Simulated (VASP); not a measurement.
Write the native input for VASP 6.6.1 that does the following.

* Task: electric field gradients
* Functional: PBE
* Potentials or basis: VASP PAW PBE potentials, release 64 (Zn, O_h)
* Cutoff: 1000 eV
* k mesh: 12 × 12 × 7
* Occupations: fermi-dirac, width 0.01 eV
* Spin: no spin polarisation
* Dipole correction: no
* Further INCAR settings: ALGO = Normal; EDIFF = 1e-08; NBANDS = 26

The structure of ZnO lies in POSCAR:

```
ZnO
1.0
    3.2373510235      0.0000000000      0.0000000000
   -1.6186755117      2.8036282273      0.0000000000
    0.0000000000      0.0000000000      5.2220613000
Zn O
2 2
Direct
    0.6666666667      0.3333333333      0.5005917000
    0.3333333333      0.6666666667      0.0005917000
    0.6666666667      0.3333333333      0.8797183000
    0.3333333333      0.6666666667      0.3797183000
```

One way to write it, as run:

INCAR

```
PREC = Accurate
ENCUT = 1000
EDIFF = 1E-8
ISMEAR = -1
SIGMA = 0.01
LREAL = False
LASPH = True
NELM = 120
ALGO = Normal
ISIF = 2
LWAVE = False
LCHARG = False
GGA = PE
LEFG = True
NBANDS = 26
GGA_COMPAT = False
```

KPOINTS

```
Automatic mesh
0
Gamma
  12 12 7
```

Potentials or basis: VASP PAW PBE potentials, release 64 (Zn, O_h).

Command:

```sh
$ cat potpaw_PBE.64/Zn/POTCAR potpaw_PBE.64/O_h/POTCAR > POTCAR
$ mpirun -np 1 vasp_std > vasp.out
```

Results of the run:

The pressure is 6.7 GPa. The band gap on the k mesh is 0.79 eV. The largest electric field gradient by atom is Zn +4.3; O -1.1 V/Å².

Caveat: the cell stands under pressure; semilocal functionals underestimate gaps, and a narrow one can read as zero; without QUAD_EFG the Cq values of the log hold for a quadrupole moment of 1 mb, not for the nuclei.

Wall time 4.9 min on 1 thread of Intel(R) Xeon(R) Platinum 8259CL CPU @ 2.50GHz (Skylake/Cascade Lake) (shared host), peak memory 0.38 GiB.
